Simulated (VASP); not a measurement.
The system is BP.

```
B P
1.0
     0.00000    2.26900    2.26900
     2.26900    0.00000    2.26900
     2.26900    2.26900    0.00000
B P
1 1
Direct
  0.00000 0.00000 0.00000
  0.75000 0.75000 0.75000
```

Base run:

| Quantity | Value |
| --- | --- |
| Program | VASP 6.6.1 |
| Functional | revPBE |
| Potentials or basis | VASP PAW PBE potentials, release 64 (B, P) |
| Cutoff | 500 eV |
| k mesh | 8 × 8 × 8 |
| Occupations | gaussian, width 0.01 eV |
| Spin | no spin polarisation |

Its results: band gap on the k mesh 1.28 eV (least direct gap 3.39 eV); pressure 2.9 GPa.

**Question.** The run is repeated on the same cell with these changes: functional from revPBE to LDA; potentials or basis from VASP PAW PBE potentials, release 64 (B, P) to VASP PAW LDA potentials, release 64 (B, P). What comes out?

**Answer.** Band gap on the k mesh 1.22 eV (least direct gap 3.38 eV); pressure -5.3 GPa.

Caveats: the PAW data sets were made with another functional, which shifts forces and pressure a little (at least some runs); the cell stands under tension (at least some runs).

A k mesh can miss the band edges.

Wall times with 2 atoms in the input: LDA single point, 6.7 s; revPBE single point, 6.7 s. They ran on one MPI rank of Intel Xeon Platinum 8259CL (Skylake/Cascade Lake). Launch command: `mpirun -np 1 vasp_std > vasp.out`. The times give a sense of scale, and aren't a controlled comparison. The hosts were shared, so the times are rough.
